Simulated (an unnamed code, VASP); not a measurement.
# Two plane-wave programs on SnO2

```
CELL_PARAMETERS angstrom
4.96655 0.00000 0.00000
0.00000 6.28480 0.00000
0.00000 0.00000 5.50065
ATOMIC_POSITIONS crystal
Sn 0.50000 0.66517 0.75000
Sn 0.00000 0.83483 0.25000
Sn 0.50000 0.33483 0.25000
Sn 0.00000 0.16517 0.75000
O 0.73012 0.60706 0.07817
O 0.23012 0.89294 0.92183
O 0.76988 0.89294 0.57817
O 0.26988 0.60706 0.42183
O 0.73012 0.39294 0.57817
O 0.23012 0.10706 0.42183
O 0.76988 0.10706 0.07817
O 0.26988 0.39294 0.92183
```

Change from the starting cell: volume 14.308 Å^3 an atom, stretch along b over the lengths across it, relative to the relaxed cell 1.0409.

Alike in both runs: task single point; functional PBE; k mesh 6 × 6 × 6; occupations gaussian, width 0.05 eV; no spin polarisation.

```csv
,VASP,unnamed code
version,VASP 6.6.1,unnamed code
potentials or method,"VASP PAW PBE potentials, release 64 (Sn_d, O)","scalar-relativistic, plane waves, PAW"
plane-wave cutoff (eV),520,520
valence electrons in the cell,104,104
```

VASP gave:

```
gap on the k mesh at the Fermi level (eV)                     : none
pressure (GPa)                                                : -18.1
traceless stress, the component that is largest in VASP (GPa) : -2.18
rms of the force components (eV/Å)                            : 0.169
```

Problem. Which values does the unnamed code return?

Solution. gap on the k mesh at the Fermi level (eV): none; pressure (GPa): -18.4; traceless stress, the component that is largest in VASP (GPa): -2.13; rms of the force components (eV/Å): 0.175.

Atom by atom the forces differ by 0.007 eV/Å (rms over components). A gap of «none» marks a metal or a gap that the smearing closes.

Run times:

- unnamed code: 8.7 s of wall time on 4 threads of an Intel Xeon Platinum 8488C (Sapphire Rapids), started by `dft run input.yaml --threads 4 --pin off --max-ram 8192MiB --backend cpu --events-out ev --progress --plain --runs-dir out`.

Each time is that of a single run on a shared host, so it is rough. A run may also have computed things that aren't shown. The unnamed code was a development build.
